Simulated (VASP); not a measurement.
Runs of VASP 6.6.1 on AcSb. The structure is that of space group F-43m (No. 216), or close to it. The cells are those of the table. 

| cell | gap on the mesh (eV) | pressure (GPa) |
| --- | --- | --- |
| a = 5.287 Å, angles 60.0°, 2 atoms | 1.33 | 0.6 |
| a = 5.393 Å, angles 60.0°, 2 atoms | (b) | -1.1 |
| a = 5.339 Å, angles 60.0°, 2 atoms | 1.36 | -0.3 |
| a = 5.323 Å, angles 60.0°, 2 atoms | (c) | (a) |

Alike in all rows: task single point; level PBE; potentials or basis VASP PAW PBE potentials, release 64 (Ac, Sb); no spin polarisation; k mesh 8 × 8 × 8; cutoff (eV) 520; smearing gaussian 0.05 eV.

**Question.** Fill in the values left out.

**Answer.** (a) 0.0; (b) 1.39; (c) 1.35.

Caveats: spin-orbit coupling is left out, which moves the levels of the heavy elements.

A k mesh can miss the band edges, and the runs leave out spin-orbit coupling on Ac, Sb.

Run times: 4 timed runs behind this (PBE single point; inputs of 2 atoms) took 43 to 71 s of wall time each, on one MPI rank of Intel Xeon Platinum 8488C (Sapphire Rapids). Launch command: `mpirun -np 1 vasp_std > vasp.out`. The hosts were shared with other jobs, which can slow a run.
